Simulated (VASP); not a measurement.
CaCdC6N6: single point with PBE

CaCdC6N6:

```
Ca Cd C N
1.0
     0.00000    5.37350    5.37350
     5.37350    0.00000    5.37350
     5.37350    5.37350    0.00000
Ca Cd C N
1 1 6 6
Direct
  0.00000 0.00000 0.00000
  0.50000 0.50000 0.50000
  0.80404 0.19596 0.19596
  0.19596 0.80404 0.19596
  0.19596 0.19596 0.80404
  0.19596 0.80404 0.80404
  0.80404 0.19596 0.80404
  0.80404 0.80404 0.19596
  0.69517 0.30483 0.30483
  0.30483 0.69517 0.30483
  0.30483 0.30483 0.69517
  0.30483 0.69517 0.69517
  0.69517 0.30483 0.69517
  0.69517 0.69517 0.30483
```

```yaml
Program: VASP 6.6.1
Task: single point
Functional: PBE
Potentials_or_basis: VASP PAW PBE potentials, release 64 (Ca_sv, Cd, C, N)
Cutoff: 600 eV
k_mesh: 4 × 4 × 4
Occupations: gaussian, width 0.1 eV
Spin: collinear spin, ferromagnetic start
Starting_moments: "[0.0, 0.0, 1.0, 1.0, 1.0, 1.0, 1.0, 1.0, 1.0, 1.0, 1.0, 1.0, 1.0, 1.0] μB"
Dipole_correction: no
Further_INCAR_settings: ALGO = Normal; EDIFF = 1e-06; NBANDS = 55
```

| Property | Result |
| --- | --- |
| Pressure | 13.6 GPa |
| Largest force | 3.601 eV/Å |
| Net moment | 1.24 μB per cell |
| Site moments | Ca +0.05; Cd +0.16; C +0.06; N +0.08 μB |
| Valence electrons inside the program's atomic spheres | Ca 8.75; Cd 10.44; C 2.60; N 3.88 |

Forces in eV/Å, atoms in the order of the input:
```
Ca   0.000  0.000  0.000
Cd   0.000  0.000  0.000
C    3.601  0.000  0.000
C    0.000  3.601  0.000
C    0.000  0.000  3.601
C   -3.601  0.000  0.000
C    0.000 -3.601  0.000
C    0.000  0.000 -3.601
N   -1.175  0.000  0.000
N    0.000 -1.175  0.000
N    0.000  0.000 -1.175
N    1.175  0.000  0.000
N    0.000  1.175  0.000
N    0.000  0.000  1.175
```

Levels at points of the mesh, in eV from the Fermi level:
Spin up:
| k point | band 37 | band 38 | band 39 | band 40 | band 41 | band 42 |
| --- | --- | --- | --- | --- | --- | --- |
| (0.00, 0.00, 0.00) | -0.91 | -0.54 | -0.54 | 3.95 | 3.95 | 3.95 |
| (0.50, 0.00, 0.00) | -0.99 | 0.09 | 0.09 | 4.00 | 4.19 | 4.19 |
| (0.50, 0.50, 0.00) | -0.69 | -0.54 | -0.53 | 3.96 | 4.54 | 4.54 |
Spin down:
```csv
k point,band 34,band 35,band 36,band 37,band 38,band 39,band 40,band 41
"(0.00, 0.00, 0.00)",-1.42,-0.67,-0.67,-0.67,-0.25,-0.25,4.04,4.04
"(0.50, 0.00, 0.00)",-1.58,-1.50,-1.50,-0.77,0.38,0.38,4.10,4.28
"(0.50, 0.50, 0.00)",-1.42,-0.45,-0.45,-0.41,-0.30,-0.24,4.06,4.64
```

Wall time 25 min on 1 thread of Intel Xeon 8259CL (shared host), peak memory 0.96 GiB.

Caveat: the cell stands under pressure; a moment this small can come from the mesh or the smearing; forces of over 1 eV/Å act on the atoms, so gaps and moduli don't describe the material at rest.
